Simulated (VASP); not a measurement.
Hf7GaO15 (a cell with a defect): single point with LDA

The system is Hf7GaO15 (a cell with a defect).

```
Hf Ga O
1.0
    -0.89291    5.21249    5.27760
     4.26871    0.00000    5.27256
     5.16162    5.21249   -0.00503
Hf Ga O
7 1 15
Direct
  0.44806 0.26768 0.00537
  0.94969 0.78233 0.51447
  0.00721 0.78012 0.95430
  0.51535 0.27363 0.44729
  0.08289 0.21513 0.48091
  0.55193 0.74019 0.98354
  0.98600 0.22596 0.05260
  0.44165 0.71831 0.55337
  0.13466 0.84332 0.60868
  0.62456 0.34656 0.11421
  0.11084 0.41810 0.14100
  0.63309 0.89800 0.62813
  0.36287 0.66956 0.87817
  0.87241 0.16389 0.39152
  0.39623 0.06715 0.38117
  0.89531 0.58084 0.86594
  0.29977 0.04252 0.03033
  0.01093 0.14330 0.80067
  0.54342 0.62018 0.30668
  0.18111 0.46155 0.47526
  0.69484 0.96577 0.96166
  0.48503 0.37726 0.68812
  0.95584 0.87390 0.20522
```

```yaml
Program: VASP 6.6.1
Task: single point
Functional: LDA
Potentials_or_basis: VASP PAW LDA potentials, release 64 (Hf_pv, Ga_d, O)
Cutoff: 520 eV
k_mesh: 1 × 1 × 1, shifted
Occupations: fermi-dirac, width 0.01 eV
Spin: no spin polarisation
Dipole_correction: no
Charge: 1
Further_INCAR_settings: ALGO = Normal; EDIFF = 1e-06; NBANDS = 104; NELECT = 172.0
```

The largest force is 0.512 eV/Å.

Forces in eV/Å, atoms in the order of the input:
```
Hf  -0.160 -0.136  0.077
Hf   0.103 -0.008  0.255
Hf   0.171 -0.034  0.131
Hf  -0.039 -0.009  0.296
Hf  -0.314  0.404  0.016
Hf   0.049  0.233  0.103
Hf  -0.078 -0.025 -0.098
Ga   0.041 -0.182 -0.185
O    0.226 -0.202 -0.069
O    0.208 -0.008 -0.121
O   -0.207  0.021  0.032
O   -0.024  0.127  0.320
O   -0.032  0.100 -0.059
O   -0.243  0.065 -0.036
O    0.433 -0.205 -0.021
O    0.205  0.020  0.048
O    0.052  0.058  0.141
O   -0.175  0.155 -0.050
O   -0.052 -0.219 -0.298
O   -0.084 -0.080 -0.221
O   -0.037 -0.106 -0.196
O   -0.011 -0.026 -0.199
O   -0.032  0.057  0.135
```

Levels at points of the mesh, in eV from the Fermi level:
```tsv
k point	band 82	band 83	band 84	band 85	band 86	band 87	band 88	band 89	band 90	band 91
(0.25, 0.25, 0.25)	-0.95	-0.83	-0.70	-0.61	-0.26	3.04	3.70	4.09	4.30	4.42
```

It took 81 s on 1 thread of Intel Xeon 8481C (shared host), peak memory 0.32 GiB.

Caveat: the k points lie up to 0.55 Å⁻¹ apart; the cell carries a net charge on a neutralising background, which shifts energy and pressure; the cell is charged against a uniform background, so pressure and absolute levels hang on convention; spin-orbit coupling is left out, which moves the levels of the heavy elements.
